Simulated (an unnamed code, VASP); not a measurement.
# H2CF2: VASP beside the unnamed code

File INCAR:

```
PREC = Accurate
ENCUT = 910
EDIFF = 1E-6
ISMEAR = 0
SIGMA = 0.05
LREAL = F
LASPH = T
NELM = 120
ALGO = Normal
ISIF = 2
LWAVE = F
LCHARG = F
LDIPOL = T
IDIPOL = 3
DIPOL = 0.5 0.5 0.616
GGA = PE
IVDW = 12
NBANDS = 18
GGA_COMPAT = F
NELMDL = -8
```

The input KPOINTS:

```
regular mesh
0
Gamma
  3 2 1
```

File POSCAR:

```
H2CF2
1.0
    6.4600897544      0.0000000000      0.0000000000
    0.0000000000      6.7788694381      0.0000000000
    0.0000000000      0.0000000000     25.6176812915
F C H
2 1 2
Direct
    0.1492443807      0.9523183538      0.6109501425
    0.4844724886      0.9904970621      0.5912825930
    0.3405433214      0.8709423433      0.6181935164
    0.3494316771      0.7227474724      0.6010856319
    0.3821750208      0.8818361882      0.6596117701
```

Input for the unnamed code:

```yaml
crystal:
  lattice:
    - [6.4600897544, 0.0, 0.0]
    - [0.0, 6.7788694381, 0.0]
    - [0.0, 0.0, 25.6176812915]
  atoms:
    - { symbol: F, position: [0.1492443807, 0.9523183538, 0.6109501425] }
    - { symbol: C, position: [0.3405433214, 0.8709423433, 0.6181935164] }
    - { symbol: F, position: [0.4844724886, 0.9904970621, 0.591282593] }
    - { symbol: H, position: [0.3494316771, 0.7227474724, 0.6010856319] }
    - { symbol: H, position: [0.3821750208, 0.8818361882, 0.6596117701] }
basis:
  ecutwfc: 420
kpoints:
  mp_grid: { grid: [3, 2, 1] }
hamiltonian:
  xc: pbe
  dispersion: d3bj
scf:
  occupations: { method: gaussian, width: 0.05 }
output:
  forces: true
  eigenvalues: true
  write_density: true
  volumetric_format: npy
efield:
  axis: 3
  dipole_correction: true
  ramp_width: 0.04
```

Alike in both runs: task single point; functional PBE; dispersion D3(BJ); k mesh 3 × 2 × 1; occupations gaussian, width 0.05 eV; no spin polarisation.

|  | VASP | unnamed code |
| --- | --- | --- |
| version | VASP 6.6.1 | unnamed code |
| potentials or method | VASP PAW PBE potentials, release 64 (F_h, C_h, H_h) | scalar-relativistic, plane waves, PAW |
| plane-wave cutoff (eV) | 910 | 420 |
| valence electrons in the cell | 20 | 20 |

```csv
,VASP,unnamed code,unnamed code less VASP
gap on the k mesh at the Fermi level (eV),7.24,7.24,-0.006
rms of the force components (eV/Å),0.439,0.456,+0.0169
```

The k mesh is coarse, so the values compare programs but aren't converged. Noted on VASP's run: the cutoff is under 1.25 times that of the potentials, so the pressure is a little rough.

Time and hardware:

- unnamed code: 3.2 s of wall time on 4 threads of an Intel Xeon 6975P-C (Granite Rapids), started by `dft run input.yaml --threads 4 --pin off --max-ram 12288MiB --backend cpu --events-out ev --progress --plain --runs-dir out`.

Each run was timed once on a shared host, so it is rough. A time includes anything else that the run computed. The unnamed code was a development build. These times show the scale of the cost.
